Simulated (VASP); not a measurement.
A run of VASP 6.6.1:

Contents of INCAR:

```
PREC = Accurate ; ENCUT = 650
EDIFF = 1E-6 ; ISMEAR = 0
SIGMA = 0.01 ; LREAL = False
LASPH = True ; NELM = 120
ALGO = Normal ; ISIF = 2
LWAVE = False ; LCHARG = True
GGA = PE ; LELF = True
LVHAR = True ; NBANDS = 103
GGA_COMPAT = False
```

File KPOINTS:

```
Automatic mesh
0
Gamma
  1 1 1
  0.25 0.25 0.25
```

The input POSCAR:

```
LiHf7HO16
1.0
   -0.8929106187      5.2124939765      5.2775973300
    4.2687115496      0.0000000000      5.2725637241
    5.1616221682      5.2124939765     -0.0050336059
Hf Li O H
7 1 16 1
Direct
    0.4546964828      0.2627266326      0.0189553289
    0.9464966413      0.7703808717      0.5139949207
    0.0347666720      0.7671090609      0.9380696211
    0.5246588460      0.2794181256      0.4412770068
    0.0812810588      0.2174361602      0.4800311552
    0.5644537815      0.7312411427      0.9711953150
    0.9962904698      0.2233053883      0.0504030933
    0.4469830211      0.7635310229      0.5015194334
    0.1277922299      0.8510717633      0.6059397715
    0.6573345964      0.3332312472      0.0981119004
    0.1148319032      0.4112290933      0.1330055779
    0.6286735919      0.9295778469      0.6429482435
    0.3640855806      0.6476816403      0.9127283658
    0.8783085447      0.1598490451      0.3822921969
    0.4032580184      0.1016252217      0.3572886607
    0.9054080878      0.5789332676      0.8619590478
    0.3135771766      0.0296160461      0.0354372393
    0.8200212912      0.5191080655      0.5371180830
    0.0526207201      0.1236911168      0.7995803042
    0.5385254333      0.6257845557      0.2897193153
    0.2041337192      0.4664175072      0.4772616241
    0.7114848383      0.9615236684      0.9686175170
    0.5042787646      0.3527454088      0.6992579827
    0.9763387238      0.8650573850      0.1943676642
    0.6956931085      0.4694196432      0.6123428679
```

Potentials or basis: VASP PAW PBE potentials, release 64 (Hf_pv, Li_sv, O, H).

The run is started by

```console
$ cat potpaw_PBE.64/Hf_pv/POTCAR potpaw_PBE.64/Li_sv/POTCAR potpaw_PBE.64/O/POTCAR potpaw_PBE.64/H/POTCAR > POTCAR
$ mpirun -np 1 vasp_std > vasp.out
```

Hardware: 1 thread of Intel Xeon 8481C, with other jobs on the host.

Problem. Estimate the wall time of this run.

Solution. It took 4.4 min on 1 thread of Intel Xeon 8481C, with other jobs on the host, peak memory 0.56 GiB. Counts: scf iterations 24, k points 2.
